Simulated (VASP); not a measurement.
**Mg23GaO24 (a cell with a defect): single point with PBE**

Mg23GaO24 (a cell with a defect):

```xyz
48
Lattice="5.2296 -3.0193 -4.1780 -5.2296 3.0193 -4.1780 5.2296 9.0579 4.1780" Properties=species:S:1:pos:R:3 pbc="T T T"
Ga    1.7475    1.0053   -5.2233
Mg    1.7527    1.0023   -1.0452
Mg    0.0149    4.0400   -5.2231
Mg    0.0158    4.0173   -1.0450
Mg    3.4860    4.0351   -1.0450
Mg    3.4793    4.0465   -5.2230
Mg    1.7363    7.0457   -1.0450
Mg    6.9695    4.0327   -1.0450
Mg   -0.0073   10.0621   -1.0451
Mg    5.2089    7.0428   -1.0450
Mg    3.5022   -2.0207   -5.2231
Mg   -1.7475    0.9880   -5.2231
Mg    5.2211   -1.0006   -3.1532
Mg   -0.0084    2.0187   -3.1149
Mg    3.5022    2.0232   -3.1134
Mg   -1.7273    5.0425   -3.1547
Mg    1.7458    5.0390   -3.1331
Mg    1.7458    5.0391    1.0430
Mg    5.2310    5.0327    1.0440
Mg    5.2310    5.0327   -3.1341
Mg    3.4823    8.0473    1.0450
Mg    3.4824    8.0473   -3.1350
Mg   -3.4865    1.9960   -3.1547
Mg    1.7431   -1.0231   -3.1134
O    -3.4826    4.0248   -3.1109
O     1.7470    1.0056   -3.1574
O     5.2252    1.0000   -3.1343
O    -0.0043    4.0193   -3.1337
O     3.4853    4.0176   -3.1400
O     3.4853    4.0176    1.0499
O     1.7428    7.0461   -3.1341
O     1.7428    7.0462    1.0440
O     5.2371    7.0521    1.0381
O     5.2371    7.0521   -3.1281
O    -1.7391    1.0150   -3.1337
O     3.4905   -2.0043   -3.1344
O     0.0462    1.9870   -5.2230
O     0.0188    2.0029   -1.0451
O     3.4818    2.0055   -1.0451
O     3.4438    1.9821   -5.2230
O     1.7389    5.0288   -1.0451
O     1.7389    5.0380   -5.2231
O    -0.0058    8.0561   -1.0450
O     5.2239    5.0369   -1.0450
O     8.7173    5.0392   -1.0450
O     3.4799    8.0538   -1.0450
O     1.7494   -0.9521   -5.2229
O    -3.4814    2.0226   -5.2232
```

```
Program             : VASP 6.6.1
Task                : single point
Functional          : PBE
Potentials or basis : VASP PAW PBE potentials, release 64 (Ga_d, Mg, O)
Cutoff              : 520 eV
k mesh              : 2 × 2 × 2
Occupations         : gaussian, width 0.05 eV
Spin                : collinear spin
```

```yaml
Pressure: 5.4 GPa
Largest_force: 0.065 eV/Å
Net_moment: 0.17 μB per cell
Site_moments: Ga +0.03; Mg +0.00; O +0.01, +0.00 (each value once) μB
Valence_electrons_inside_the_program's_atomic_spheres: Ga 11.65; Mg 0.43, 0.42 (each value once); O 5.09, 5.10, 5.11, 5.08 (each value once)
```

Forces in eV/Å, atoms in the order of the input:
```
Ga  -0.003 -0.001  0.001
Mg  -0.003  0.002 -0.001
Mg  -0.003 -0.002  0.000
Mg  -0.005  0.000  0.001
Mg  -0.002 -0.003  0.000
Mg  -0.001 -0.004 -0.001
Mg   0.000  0.001 -0.001
Mg  -0.001  0.000 -0.001
Mg   0.002  0.003  0.001
Mg   0.002  0.003  0.000
Mg  -0.002  0.004  0.000
Mg   0.000  0.005  0.000
Mg   0.005 -0.004  0.001
Mg   0.005 -0.003 -0.001
Mg  -0.002 -0.002 -0.001
Mg  -0.001 -0.003  0.000
Mg   0.001 -0.001 -0.001
Mg   0.000 -0.001  0.001
Mg   0.001 -0.001 -0.001
Mg   0.001 -0.001 -0.001
Mg   0.003  0.001  0.000
Mg   0.002  0.001  0.002
Mg   0.001  0.003  0.000
Mg   0.000  0.002 -0.002
O   -0.001  0.003 -0.057
O    0.001  0.000  0.061
O    0.000  0.003  0.000
O    0.000  0.003 -0.001
O    0.002  0.002  0.002
O    0.002  0.002 -0.001
O   -0.002  0.002 -0.001
O   -0.003  0.002 -0.001
O   -0.005 -0.003  0.004
O   -0.003 -0.003 -0.002
O   -0.001 -0.003 -0.001
O    0.000 -0.004  0.000
O   -0.056  0.034  0.000
O    0.002  0.001  0.002
O    0.006  0.000  0.000
O    0.056  0.031 -0.001
O    0.001  0.004  0.000
O    0.000  0.006  0.000
O    0.001 -0.003 -0.002
O    0.002 -0.001 -0.002
O    0.001 -0.004  0.001
O   -0.002 -0.004  0.002
O    0.002 -0.064 -0.001
O    0.000 -0.005  0.002
```

Stress tensor (GPa, compression positive):
```
5.02 0.08 0.00
0.08 5.11 0.00
0.00 0.00 6.07
```

Levels at points of the mesh, in eV from the Fermi level:
Spin up:
| k point | band 97 | band 98 | band 99 | band 100 | band 101 | band 102 | band 103 | band 104 | band 105 | band 106 |
| --- | --- | --- | --- | --- | --- | --- | --- | --- | --- | --- |
| (0.00, 0.00, 0.00) | -5.04 | -5.04 | -5.02 | -4.92 | -4.42 | -1.28 | 0.97 | 1.30 | 1.96 | 2.27 |
| (0.50, 0.00, 0.00) | -4.87 | -4.86 | -4.85 | -4.78 | -4.78 | 0.01 | 0.53 | 1.12 | 1.26 | 1.97 |
| (0.00, 0.50, 0.50) | -4.87 | -4.86 | -4.85 | -4.78 | -4.78 | 0.01 | 0.53 | 1.12 | 1.26 | 1.97 |
| (0.00, 0.50, 0.00) | -4.87 | -4.86 | -4.85 | -4.78 | -4.78 | 0.01 | 0.53 | 1.12 | 1.26 | 1.97 |
| (0.50, 0.00, 0.50) | -4.87 | -4.86 | -4.85 | -4.78 | -4.78 | 0.01 | 0.53 | 1.12 | 1.26 | 1.97 |
| (0.50, 0.50, 0.00) | -4.86 | -4.85 | -4.84 | -4.81 | -4.80 | 0.31 | 0.89 | 1.49 | 1.96 | 2.08 |
| (0.00, 0.00, 0.50) | -5.04 | -5.02 | -5.02 | -4.74 | -4.50 | -0.66 | -0.15 | 1.75 | 2.18 | 2.42 |
| (0.50, 0.50, 0.50) | -4.88 | -4.77 | -4.77 | -4.76 | -4.76 | 0.43 | 1.22 | 1.36 | 1.46 | 1.72 |
Spin down:
```csv
k point,band 98,band 99,band 100,band 101,band 102,band 103,band 104,band 105
"(0.00, 0.00, 0.00)",-5.03,-5.02,-4.91,-4.42,-1.25,1.00,1.33,1.99
"(0.50, 0.00, 0.00)",-4.85,-4.85,-4.78,-4.77,0.05,0.54,1.14,1.28
"(0.00, 0.50, 0.50)",-4.85,-4.85,-4.78,-4.77,0.05,0.54,1.14,1.28
"(0.00, 0.50, 0.00)",-4.85,-4.85,-4.78,-4.77,0.05,0.54,1.14,1.28
"(0.50, 0.00, 0.50)",-4.85,-4.85,-4.78,-4.77,0.05,0.54,1.14,1.28
"(0.50, 0.50, 0.00)",-4.85,-4.84,-4.81,-4.80,0.35,0.91,1.51,1.99
"(0.00, 0.00, 0.50)",-5.02,-5.02,-4.74,-4.49,-0.63,-0.14,1.78,2.22
"(0.50, 0.50, 0.50)",-4.77,-4.77,-4.76,-4.75,0.48,1.25,1.38,1.47
```

Wall time 8.5 min on 1 × NVIDIA H100 80GB with 1 thread of AMD EPYC 7R13 Processor (Zen 3), with other jobs on the host, peak memory 2 GiB.

Caveat: the k points lie up to 0.48 Å⁻¹ apart.
